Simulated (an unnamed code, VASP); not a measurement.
One calculation of Ru2C, two programs

```
CELL_PARAMETERS angstrom
2.71472 0.00000 0.00000
-1.35736 2.35101 0.00000
0.00000 0.00000 6.62219
ATOMIC_POSITIONS crystal
Ru 0.00000 0.00000 0.76708
Ru 0.00000 0.00000 0.23292
C 0.00000 0.00000 0.50000
```

Alike in both runs: functional PBE; k mesh 8 × 8 × 3; occupations gaussian, width 0.2 eV; no spin polarisation.

The unnamed code relaxed the structure, and its values are those at the end. VASP's run is a single point on that final structure, the one shown.

|  | VASP | unnamed code |
| --- | --- | --- |
| version | VASP 6.6.1 | unnamed code |
| potentials or method | VASP PAW PBE potentials, release 64 (Ru_pv, C) | scalar-relativistic, plane waves, PAW |
| plane-wave cutoff (eV) | 600 | 420 |
| valence electrons in the cell | 32 | 36 |

The unnamed code gave:

```
gap on the k mesh at the Fermi level (eV) : none
pressure (GPa)                            : -0.1
rms of the force components (eV/Å)        : 0.001
```

Question: What did VASP give for the same quantities?

Answer: gap on the k mesh at the Fermi level (eV): none; pressure (GPa): 0.1; rms of the force components (eV/Å): 0.042.

A gap of «none» marks a metal or a gap that the smearing closes. With one functional, cell and mesh, what is left measures potentials, basis and numerics. VASP's potentials hold 32 valence electrons a cell and the unnamed code's 36, so a difference there can come from the potentials and not from the codes.

How long it took:

- unnamed code: 11 s of wall time on 1 thread of an Intel Xeon Platinum 8259CL (Skylake/Cascade Lake), started by `dft run input.yaml --threads 1 --pin off --max-ram 2560MiB --backend cpu --events-out ev --progress --plain --runs-dir out`.

Each time is that of a single run on a shared host, so it is rough. The unnamed code's time covers its whole relaxation, of 5 steps. The unnamed code was a development build.
